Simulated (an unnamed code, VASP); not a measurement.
# InGa2N3 in VASP and in the unnamed code

File INCAR:

```
SYSTEM = InGa2N3
PREC = Accurate
ENCUT = 600
EDIFF = 1E-6
ISMEAR = 0
SIGMA = 0.1
LREAL = .FALSE.
LASPH = .TRUE.
NELM = 80
ALGO = Normal
ISIF = 3
LWAVE = .FALSE.
LCHARG = .FALSE.
GGA = PE
IBRION = 2
NSW = 80
EDIFFG = -0.025
```

The input KPOINTS:

```
Automatic mesh
0
G
  4 4 4
  0 0 0
```

File POSCAR:

```
InGa2N3
1.0
   -3.2728297646      3.2944135175     -0.0065878332
    3.2612788470      3.2828625998      0.0513049657
    1.5743615496     -1.6951375404     -6.9027915962
In Ga N
2 4 6
Direct
    0.0026905056      0.0033711168      0.0130044421
    0.5346798796      0.4905429622      0.0206120309
    0.3377707916      1.0211969087      0.6447952585
    0.8223448074      0.4902774867      0.6431974956
    0.6764359031      0.9831962608      0.3541268330
    0.2125827268      0.4886309284      0.3346338549
    0.5113113325      0.2651477081      0.4906628290
    0.9869121171      0.7430911130      0.4839366183
    0.8204107581      0.2769827250      0.1747967771
    0.3327042902      0.7543099284      0.1892359845
    0.1300938748      0.2528590726      0.8227254023
    0.6320630134      0.7303937893      0.8282724739
```

Input for the unnamed code:

```yaml
crystal:
  lattice:
    - [-3.2728297646, 3.2944135175, -0.0065878332]
    - [3.261278847, 3.2828625998, 0.0513049657]
    - [1.5743615496, -1.6951375404, -6.9027915962]
  atoms:
    - { symbol: In, position: [0.0026905056, 0.0033711168, 0.0130044421] }
    - { symbol: In, position: [0.5346798796, 0.4905429622, 0.0206120309] }
    - { symbol: Ga, position: [0.3377707916, 1.0211969087, 0.6447952585] }
    - { symbol: Ga, position: [0.8223448074, 0.4902774867, 0.6431974956] }
    - { symbol: Ga, position: [0.6764359031, 0.9831962608, 0.354126833] }
    - { symbol: Ga, position: [0.2125827268, 0.4886309284, 0.3346338549] }
    - { symbol: "N", position: [0.5113113325, 0.2651477081, 0.490662829] }
    - { symbol: "N", position: [0.9869121171, 0.743091113, 0.4839366183] }
    - { symbol: "N", position: [0.8204107581, 0.276982725, 0.1747967771] }
    - { symbol: "N", position: [0.3327042902, 0.7543099284, 0.1892359845] }
    - { symbol: "N", position: [0.1300938748, 0.2528590726, 0.8227254023] }
    - { symbol: "N", position: [0.6320630134, 0.7303937893, 0.8282724739] }
basis:
  ecutwfc: 420
kpoints:
  mp_grid: { grid: [4, 4, 4] }
hamiltonian:
  xc: pbe
scf:
  occupations: { method: gaussian, width: 0.1 }
  lower_state_search: "off"
output:
  forces: true
  stress: true
  eigenvalues: true
relax:
  adjacent_minimum: "off"
  f_tol: 0.025
  max_steps: 60
  cell: { stress_tol: 0.25 }
```

Change from the starting cell: cell x2, atoms moved at random (sigma 0.1 Å) and cell strained at random (1.5 %), then relaxed without symmetry.

Alike in both runs: task relaxation of cell and atoms; functional PBE; k mesh 4 × 4 × 4; occupations gaussian, width 0.1 eV; no spin polarisation.

|  | VASP | unnamed code |
| --- | --- | --- |
| version | VASP 6.6.1 | unnamed code |
| potentials or method | VASP PAW PBE potentials, release 64 (In_d, Ga_d, N) | scalar-relativistic, plane waves, PAW |
| plane-wave cutoff (eV) | 600 | 420 |
| valence electrons in the cell | 108 | 108 |

```csv
,VASP,unnamed code,unnamed code less VASP
"gap on the k mesh at the Fermi level, each at its own relaxed structure (eV)",0.54,0.55,+0.005
relaxed volume (Å³/atom),13.09,13.09,-0.005
relaxed length of the cell vector where the two differ most in proportion (Å),7.497,7.496,-0.0014
```

How long it took:

- unnamed code: 55 s of wall time on 4 threads of an Intel Xeon Platinum 8375C (Ice Lake), started by `dft run input.yaml --threads 4 --pin off --max-ram 8192MiB --backend cpu --events-out ev --progress --plain --runs-dir out`.

Each time is that of a single run on a host shared with other jobs, which can slow it. The unnamed code's time covers its whole relaxation, of 8 steps. The unnamed code was a development build.
